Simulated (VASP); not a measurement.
# Hf5S3 (Pm-3m) in VASP: a series of runs

Hf5S3 is run at these levels: PBE; tasks: single point.

All numbers are computed with VASP 6.6.1; they aren't measurements. Logs are shortened: lines on timing, memory, paths and dates and some standing lists are left out, and cuts for length are marked.

## 1. The cell of the first run

It takes space group Pm-3m (No. 221, cubic). Conventional cell: a = 5.405 Å, b = 5.405 Å, c = 5.405 Å, α = 90.00°, β = 90.00°, γ = 90.00°. Within 3.6 Å of Hf (site symmetry 4/mmm) lie 4 S at 2.70 Å and 2 Hf at 2.70 Å. Hf (site symmetry m-3m) has 6 Hf at 2.70 Å within 3.6 Å. Hf (site symmetry m-3m) has 6 S at 2.70 Å within 3.6 Å. Within 3.6 Å of S (site symmetry 4/mmm) lie 6 Hf at 2.70 Å.

The cell was generated, and may not be a known phase.

## 2. Single point, PBE

File INCAR:

```
SYSTEM = Hf5S3
PREC     = Accurate       ! precision mode
ENCUT    = 500            ! plane-wave cutoff, eV
EDIFF    = 1E-6           ! SCF threshold, eV
ISMEAR   = 0              ! smearing method
SIGMA    = 0.2            ! smearing width, eV
LREAL    = .False.        ! projectors in reciprocal space
LASPH    = .True.         ! aspherical terms in the spheres
NELM     = 120            ! most SCF steps
ALGO     = Normal         ! electronic algorithm
ISIF     = 2              ! what is computed and relaxed
LWAVE    = .False.        ! write WAVECAR
LCHARG   = .False.        ! write CHGCAR
GGA      = PE             ! functional
NBANDS   = 44             ! bands
GGA_COMPAT= .False.
```

File KPOINTS:

```
regular mesh
0
Gamma
  3 3 3
  0 0 0
```

File POSCAR:

```
Hf5S3
1.0
    5.4047820764      0.0000000000      0.0000000000
    0.0000000000      5.4047820764      0.0000000000
    0.0000000000      0.0000000000      5.4047820763
Hf S
5 3
Direct
    0.5000000000      0.0000000000      0.0000000000
    0.0000000000      0.5000000000      0.0000000000
    0.0000000000      0.0000000000      0.5000000000
    0.0000000000      0.0000000000      0.0000000000
    0.5000000000      0.5000000000      0.5000000000
    0.0000000000      0.5000000000      0.5000000000
    0.5000000000      0.0000000000      0.5000000000
    0.5000000000      0.5000000000      0.0000000000
```

Potentials or basis: VASP PAW PBE potentials, release 64 (Hf_pv, S).

Started as:

```sh
cat potpaw_PBE.64/Hf_pv/POTCAR potpaw_PBE.64/S/POTCAR > POTCAR
mpirun -np 1 vasp_std > vasp.out
```

OUTCAR:

```text
SYSTEM = Hf5S3
   PREC = Accurate
   ENCUT = 500
   EDIFF = 1E-6
   ISMEAR = 0
   LREAL = .False.
   LASPH = .True.
   NELM = 120
   ISIF = 2
   GGA = PE

 ion  position               nearest neighbor table
   1  0.500  0.000  0.000-   7 2.70   7 2.70   8 2.70   4 2.70   8 2.70   4 2.70   5 3.82   3 3.82
                             5 3.82   5 3.82   5 3.82   3 3.82   3 3.82   3 3.82   2 3.82   2 3.82
   2  0.000  0.500  0.000-   6 2.70   6 2.70   8 2.70   4 2.70   4 2.70   8 2.70   5 3.82   3 3.82
                             3 3.82   5 3.82   3 3.82   5 3.82   3 3.82   5 3.82   1 3.82   1 3.82
   3  0.000  0.000  0.500-   4 2.70   4 2.70   7 2.70   6 2.70   6 2.70   7 2.70   2 3.82   2 3.82
                             2 3.82   1 3.82   2 3.82   1 3.82   1 3.82   1 3.82   5 3.82   5 3.82
   4  0.000  0.000  0.000-   3 2.70   3 2.70   1 2.70   2 2.70   2 2.70   1 2.70
   5  0.500  0.500  0.500-   8 2.70   8 2.70   6 2.70   7 2.70   7 2.70   6 2.70   2 3.82   2 3.82
                             1 3.82   1 3.82   1 3.82   2 3.82   1 3.82   2 3.82   3 3.82   3 3.82
   6  0.000  0.500  0.500-   2 2.70   2 2.70   5 2.70   3 2.70   3 2.70   5 2.70
   7  0.500  0.000  0.500-   1 2.70   1 2.70   5 2.70   3 2.70   5 2.70   3 2.70
   8  0.500  0.500  0.000-   5 2.70   5 2.70   1 2.70   2 2.70   1 2.70   2 2.70

  LATTYP: Found a simple cubic cell.
 ALAT       =     5.4047820764

  Lattice vectors:

 A1 = (   5.4047820764,   0.0000000000,   0.0000000000)
 A2 = (   0.0000000000,   5.4047820764,   0.0000000000)
 A3 = (   0.0000000000,   0.0000000000,   5.4047820763)

Analysis of symmetry for initial positions (statically):
=====================================================================
 Subroutine PRICEL returns:
 Original cell was already a primitive cell.

 Routine SETGRP: Setting up the symmetry group for a
 simple cubic supercell.

 Subroutine GETGRP returns: Found 48 space group operations
 (whereof 48 operations were pure point group operations)
 out of a pool of 48 trial point group operations.

The static configuration has the point symmetry O_h .

Analysis of symmetry for dynamics (positions and initial velocities):
=====================================================================
 Subroutine PRICEL returns:
 Original cell was already a primitive cell.

 Routine SETGRP: Setting up the symmetry group for a
 simple cubic supercell.

 Subroutine GETGRP returns: Found 48 space group operations
 (whereof 48 operations were pure point group operations)
 out of a pool of 48 trial point group operations.

The dynamic configuration has the point symmetry O_h .

 Subroutine INISYM returns: Found 48 space group operations
 (whereof 48 operations are pure point group operations),
 and found     1 'primitive' translations

----------------------------------------------------------------------------------------

                                     Primitive cell

  volume of cell :     157.8827

  direct lattice vectors                    reciprocal lattice vectors
     5.404782076  0.000000000  0.000000000     0.185021336  0.000000000  0.000000000
     0.000000000  5.404782076  0.000000000     0.000000000  0.185021336  0.000000000
     0.000000000  0.000000000  5.404782076     0.000000000  0.000000000  0.185021336

  length of vectors
     5.404782076  5.404782076  5.404782076     0.185021336  0.185021336  0.185021336

  position of ions in fractional coordinates (direct lattice)
     0.500000000  0.000000000  0.000000000
     0.000000000  0.500000000  0.000000000
     0.000000000  0.000000000  0.500000000
     0.000000000  0.000000000  0.000000000
     0.500000000  0.500000000  0.500000000
     0.000000000  0.500000000  0.500000000
     0.500000000  0.000000000  0.500000000
     0.500000000  0.500000000  0.000000000

  ion indices of the primitive-cell ions
   primitive index   ion index
                 1           1
                 2           2
                 3           3
                 4           4
                 5           5
                 6           6
                 7           7
                 8           8

----------------------------------------------------------------------------------------

 KPOINTS: regular mesh

Automatic generation of k-mesh.
 Grid dimensions read from file:
 generate k-points for:    3    3    3

 Generating k-lattice:

  Cartesian coordinates                     Fractional coordinates (reciprocal lattice)
     0.061673779  0.000000000  0.000000000     0.333333333  0.000000000  0.000000000
     0.000000000  0.061673779  0.000000000     0.000000000  0.333333333  0.000000000
     0.000000000  0.000000000  0.061673779     0.000000000  0.000000000  0.333333333

  Length of vectors
     0.061673779  0.061673779  0.061673779

  Shift w.r.t. Gamma in fractional coordinates (k-lattice)
     0.000000000  0.000000000  0.000000000

 Subroutine IBZKPT returns following result:
 ===========================================

 Found      4 irreducible k-points:

 Following reciprocal coordinates:
            Coordinates               Weight
  0.000000  0.000000  0.000000      1.000000
  0.333333  0.000000  0.000000      6.000000
  0.333333  0.333333  0.000000     12.000000
  0.333333  0.333333  0.333333      8.000000
   k-points           NKPTS =      4   k-points in BZ     NKDIM =      4   number of bands    NBANDS=     44
   number of dos      NEDOS =    301   number of ions     NIONS =      8
   total plane-waves  NPLWV =  64000
   dimension x,y,z NGX =    40 NGY =   40 NGZ =   40
   dimension x,y,z NGXF=    80 NGYF=   80 NGZF=   80
   ions per type =               5   3
   NGX,Y,Z   is equivalent  to a cutoff of  12.30, 12.30, 12.30 a.u.
   NGXF,Y,Z  is equivalent  to a cutoff of  24.61, 24.61, 24.61 a.u.
 SYSTEM =  Hf5S3
   PREC   = accura    normal or accurate (medium, high low for compatibility)
   ISTART =      0    job   : 0-new  1-cont  2-samecut
   ICHARG =      2    charge: 1-file 2-atom 10-const
   ISPIN  =      1    spin polarized calculation?
   LNONCOLLINEAR =      F non collinear calculations
   LSORBIT =      F    spin-orbit coupling
   LASPH  =      T    aspherical Exc in radial PAW
   ENCUT  =  500.0 eV  36.75 Ry    6.06 a.u.   9.85  9.85  9.85*2*pi/ulx,y,z
   NELM   =    120;   NELMIN=  2; NELMDL= -5     # of ELM steps
   EDIFF  = 0.1E-05   stopping-criterion for ELM
   LREAL  =      F    real-space projection
   EDIFFG = 0.1E-04   stopping-criterion for IOM
   NSW    =      0    number of steps for IOM
   IBRION =     -1    ionic relax: 0-MD 1-quasi-New 2-CG
   NFREE  =      0    steps in history (QN), initial steepest desc. (CG)
   ISIF   =      2    stress and relaxation
   ISYM   =      2    0-nonsym 1-usesym 2-fastsym
   POTIM  = 0.5000    time-step for ionic-motion
   TEBEG  =    0.0;   TEEND  =   0.0 temperature during run
   PSTRESS=    0.0 pullay stress
   NELECT =      68.0000    total number of electrons
   NUPDOWN=      -1.0000    fix difference up-down
   EMIN   =  10.00;   EMAX   =-10.00  energy-range for DOS
   EFERMI =   0.00;   METHOD = LEGACY
   ISMEAR =     0;   SIGMA  =   0.20  broadening in eV -4-tet -1-fermi 0-gaus
   EFERMI_NEDOS =   21; number of points for ismear=-14 and -15
   IALGO  =     38    algorithm
   IMIX   =      4    mixing-type and parameters
     AMIX     =   0.40;   BMIX     =  1.00
     AMIX_MAG =   1.60;   BMIX_MAG =  1.00
  volume/ion in A,a.u.               =      19.74       133.18
  Fermi-wavevector in a.u.,A,eV,Ry     =   1.236326  2.336317 20.796527  1.528502
  Thomas-Fermi vector in A             =   2.370939
   LORBIT       =      0    0 simple, 1 ext, 2 COOP (PROOUT), +10 PAW based schemes
   GGA     = PE    functional components
   LHFCALC =     F    Hartree Fock is set to
   AEXX    =    0.0000 exact exchange contribution
   IVDW    =     0    specifies the selected vdW correction
   LEPSILON=     F    determine dielectric tensor
   LRPA    =     F    only Hartree local field effects (RPA)
 non-spin polarized calculation
 Gauss-broadening in eV      SIGMA  =   0.20
  energy-cutoff  :      500.00
  volume of cell :      157.88
 maximum number of plane-waves:      4020
 NGX is ok and might be reduce to    40

 number of electron      68.0000007 magnetization

 Free energy of the ion-electron system (eV)
  ---------------------------------------------------
  ext. energy  EPLUGINS =         0.00000000
  ---------------------------------------------------
  free energy    TOTEN  =       -64.86059514 eV

  energy without entropy =      -64.72219256  energy(sigma->0) =      -64.79139385

 E-fermi :   6.3847     XC(G=0): -11.1251

 val. band max:        6.2886583519   @ k =   0.3333   0.3333   0.0000
 cond. band min:       6.5368097228   @ k =   0.3333   0.3333   0.3333
 fundamental gap:      0.2481513709
 Fermi energy:         6.3846952370

 k-point     1 :       0.0000    0.0000    0.0000
  band No.  band energies     occupation
      1     -26.0016      2.00000
      2     -26.0016      2.00000
      3     -26.0016      2.00000
      4     -24.8238      2.00000
      5     -24.8238      2.00000
      6     -24.8238      2.00000
[... 36 lines left out ...]
     43       8.9429      0.00000
     44       9.3307      0.00000

 k-point     2 :       0.3333    0.0000    0.0000
  band No.  band energies     occupation
      1     -26.0035      2.00000
      2     -26.0010      2.00000
      3     -26.0010      2.00000
      4     -24.8026      2.00000
      5     -24.8026      2.00000
      6     -24.7731      2.00000
[... 36 lines left out ...]
     43       8.8892      0.00000
     44       8.9416      0.00000

 k-point     3 :       0.3333    0.3333    0.0000
  band No.  band energies     occupation
      1     -26.0043      2.00000
      2     -26.0037      2.00000
      3     -26.0005      2.00000
      4     -24.7882      2.00000
      5     -24.7761      2.00000
      6     -24.7578      2.00000
[... 36 lines left out ...]
     43       8.4674      0.00000
     44       8.6515      0.00000

 k-point     4 :       0.3333    0.3333    0.3333
  band No.  band energies     occupation
      1     -26.0049      2.00000
      2     -26.0049      2.00000
      3     -26.0039      2.00000
      4     -24.7890      2.00000
      5     -24.7819      2.00000
      6     -24.7819      2.00000
[... 36 lines left out ...]
     43       9.0777      0.00000
     44       9.4629      0.00000

------------------------ aborting loop because EDIFF is reached ----------------------------------------

  FORCE on cell =-STRESS in cart. coord.  units (eV):
  Direction    XX          YY          ZZ          XY          YZ          ZX
  --------------------------------------------------------------------------------------
  -------------------------------------------------------------------------------------
  Total       -0.5061243     -0.5061243     -0.5061243     -0.0000000     -0.0000000      0.0000000
  in kB       -5.1360966     -5.1360966     -5.1360966     -0.0000000     -0.0000000      0.0000000
  external PRESSURE =      -5.1360966 kB  Pullay stress =       0.0000000 kB

 VOLUME and BASIS-vectors are now :
 -----------------------------------------------------------------------------
  energy-cutoff  :      500.00
  volume of cell :      157.88
      direct lattice vectors                 reciprocal lattice vectors
     5.404782076  0.000000000  0.000000000     0.185021336  0.000000000  0.000000000
     0.000000000  5.404782076  0.000000000     0.000000000  0.185021336  0.000000000
     0.000000000  0.000000000  5.404782076     0.000000000  0.000000000  0.185021336

 POSITION                                       TOTAL-FORCE (eV/Angst)
 -----------------------------------------------------------------------------------
      2.70239      0.00000      0.00000         0.000000      0.000000      0.000000
      0.00000      2.70239      0.00000         0.000000      0.000000      0.000000
      0.00000      0.00000      2.70239         0.000000      0.000000      0.000000
      0.00000      0.00000      0.00000         0.000000      0.000000      0.000000
      2.70239      2.70239      2.70239         0.000000      0.000000      0.000000
      0.00000      2.70239      2.70239         0.000000      0.000000      0.000000
      2.70239      0.00000      2.70239         0.000000      0.000000      0.000000
      2.70239      2.70239      0.00000         0.000000      0.000000      0.000000
 -----------------------------------------------------------------------------------
    total drift:                                0.000000      0.000000      0.000000

  FREE ENERGIE OF THE ION-ELECTRON SYSTEM (eV)
  ---------------------------------------------------
  free  energy   TOTEN  =       -64.8605951423 eV

  energy  without entropy=      -64.7221925648  energy(sigma->0) =      -64.79139385
```

It took 69 s on 1 thread of Intel Xeon 8259CL, shared host; peak memory 0.24 GiB.

What came out:

```yaml
Free_energy: -64.8606 eV
Pressure: -0.5 GPa
Band_gap_on_the_k_mesh: zero (bands 34 and 35 overlap by 1.11 eV)
```

Caveat: the k points lie up to 0.39 Å⁻¹ apart, too coarse for converged energies and pressures of a metal; spin-orbit coupling is left out, which moves the levels of the heavy elements.

(Continued in part 2 of 2.)

The gap in the log of VASP goes by the Fermi energy; the results here count the filled bands.